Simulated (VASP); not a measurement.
Write the native input for VASP 6.6.1 that does the following.

* Task: single point
* Functional: PBE
* Potentials or basis: VASP PAW PBE potentials, release 64 (Sr_sv, Ag, B)
* Cutoff: 520 eV
* k mesh: 6 × 6 × 2
* Occupations: gaussian, width 0.1 eV
* Spin: no spin polarisation
* Dipole correction: no
* Further INCAR settings: ALGO = Normal; EDIFF = 1e-06; NBANDS = 27

The structure of SrAg2B2 lies in POSCAR:

```
SrAg2B2
1.0
    3.5776569939     -2.0771433940      0.0001802249
    3.5776569939      2.0771433940      0.0001802249
   -2.3265489124      0.0000000000      5.9498894476
Sr Ag B
1 2 2
Direct
    0.0000000000      0.0000000000      0.5000000000
    0.2076396272      0.2076396272      0.1214007873
    0.7923603728      0.7923603728      0.8785992127
    0.4524087154      0.4524087154      0.8628294787
    0.5475912846      0.5475912846      0.1371705213
```

The cell was generated, and may not be a known phase.

These files were run (other wordings do the same):

INCAR

```
SYSTEM = SrAg2B2
  PREC = Accurate
  ENCUT = 520
  EDIFF = 1E-6
  ISMEAR = 0
  SIGMA = 0.1
  LREAL = .FALSE.
  LASPH = .TRUE.
  NELM = 60
  ALGO = Normal
  ISIF = 2
  LWAVE = .FALSE.
  LCHARG = .TRUE.
  GGA = PE
  LELF = .TRUE.
  LVHAR = .TRUE.
  NBANDS = 27
```

KPOINTS

```
Automatic mesh
0
G
  6 6 2
  0 0 0
```

Potentials or basis: VASP PAW PBE potentials, release 64 (Sr_sv, Ag, B).

Launch:

```console
$ cat potpaw_PBE.64/Sr_sv/POTCAR potpaw_PBE.64/Ag/POTCAR potpaw_PBE.64/B/POTCAR > POTCAR
$ mpirun -np 1 vasp_std > vasp.out
```

It gave:

```yaml
Pressure: 0.0 GPa
Largest_force: 0.021 eV/Å
Band_gap_on_the_k_mesh: zero (bands 19 and 20 overlap by 2.31 eV)
```

Caveat: the k points lie up to 0.53 Å⁻¹ apart, too coarse for converged energies and pressures of a metal.

Run time: 41 s on 1 thread of AMD EPYC 9R45 96-Core Processor (Zen 5), on a shared host, peak memory 0.21 GiB.
